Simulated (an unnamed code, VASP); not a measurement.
# One calculation of RbLi15O8, two programs

```
CELL_PARAMETERS angstrom
0.00000 4.65371 4.65371
4.65371 0.00000 4.65371
4.65371 4.65371 0.00000
ATOMIC_POSITIONS crystal
Rb 0.37500 0.37500 0.37500
Li 0.38519 0.38519 0.86481
Li 0.38519 0.86481 0.38519
Li 0.38519 0.86481 0.86481
Li 0.86481 0.38519 0.38519
Li 0.86481 0.38519 0.86481
Li 0.86481 0.86481 0.38519
Li 0.87500 0.87500 0.87500
Li 0.12500 0.12500 0.12500
Li 0.11092 0.11092 0.63908
Li 0.11092 0.63908 0.11092
Li 0.11092 0.63908 0.63908
Li 0.63908 0.11092 0.11092
Li 0.63908 0.11092 0.63908
Li 0.63908 0.63908 0.11092
Li 0.62500 0.62500 0.62500
O 0.99898 0.99898 0.99898
O 0.99898 0.99898 0.50305
O 0.99898 0.50305 0.99898
O 0.95093 0.51636 0.51636
O 0.50305 0.99898 0.99898
O 0.51636 0.95093 0.51636
O 0.51636 0.51636 0.95093
O 0.51636 0.51636 0.51636
```

Alike in both runs: functional PBE; k mesh 4 × 4 × 4; occupations fermi-dirac, width 0.01 eV; no spin polarisation.

The unnamed code relaxed the structure, and its values are those at the end. VASP's run is a single point on that final structure, the one shown.

|  | VASP | unnamed code |
| --- | --- | --- |
| version | VASP 6.6.1 | unnamed code |
| potentials or method | VASP PAW PBE potentials, release 64 (Rb_sv, Li_sv, O) | plane-wave PAW, scalar-relativistic |
| plane-wave cutoff (eV) | 650 | 420 |
| valence electrons in the cell | 102 | 102 |

|  | VASP | unnamed code | unnamed code less VASP |
| --- | --- | --- | --- |
| gap on the k mesh at the Fermi level (eV) | 4.25 | 4.24 | -0.012 |
| pressure (GPa) | 12.8 | 13.0 | +0.14 |
| rms of the force components (eV/Å) | 0.019 | 0.011 | -0.0077 |

The unnamed code's warnings: stress scf threshold loose.

Cost of the runs:

- unnamed code: 49 s of wall time on 1 thread of an Arm Neoverse V2, started by `dft run input.yaml --threads 1 --pin off --max-ram 2560MiB --backend cpu --events-out ev --progress --plain --runs-dir out`.

Each time is that of a single run on a shared host, so it is rough. The unnamed code's time covers its whole relaxation, of 6 steps. The unnamed code was a development build. These times show the scale of the cost.
